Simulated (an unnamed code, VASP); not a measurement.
MnPt in VASP and in the unnamed code

```
Mn Pt
1.0
     2.75680    0.00000    0.00000
     0.00000    2.75680    0.00000
     0.00000    0.00000    3.57284
Mn Pt
1 1
Direct
  0.00000 0.00000 0.00000
  0.50000 0.50000 0.50000
```

Alike in both runs: task relaxation of cell and atoms; functional LDA; k mesh 16 × 16 × 12; occupations gaussian, width 0.2 eV; collinear spin.

|  | VASP | unnamed code |
| --- | --- | --- |
| version | VASP 6.6.1 | unnamed code |
| potentials or method | VASP PAW LDA potentials, release 64 (Mn_pv, Pt) | scalar-relativistic, plane waves, PAW |
| plane-wave cutoff (eV) | 500 | 420 |
| valence electrons in the cell | 23 | 33 |

```tsv
	VASP	unnamed code	unnamed code less VASP
gap on the k mesh at the Fermi level, each at its own relaxed structure (eV)	none	none	-
net moment per atom (μB)	0.96	1.02	+0.067
size of the moment on the site where the two differ most (μB)	1.78	1.91	+0.125
relaxed volume (Å³/atom)	12.79	12.82	+0.024
relaxed length of the cell vector where the two differ most in proportion (Å)	2.635	2.638	+0.0029
```

LDA's correlation is that of Perdew and Zunger in VASP and of Perdew and Wang (1992) in the unnamed code. Site moments also hang on the region over which each program counts them. A gap of «none» marks a metal or a gap that the smearing closes. VASP's potentials hold 23 valence electrons a cell and the unnamed code's 33, so a difference there can come from the potentials and not from the codes.

Neither program's run includes spin-orbit coupling.

Time and hardware:

- unnamed code: 143 s of wall time on 2 threads of a virtual AMD Turin (Zen 5), started by `dft run input.yaml --threads 2 --pin off --max-ram 6144MiB --backend cpu --events-out ev --progress --plain --runs-dir out`.

Each run was timed once on a shared host, so it is rough. The unnamed code's time covers its whole relaxation, of 11 steps. The unnamed code was a development build. These times show the scale of the cost.
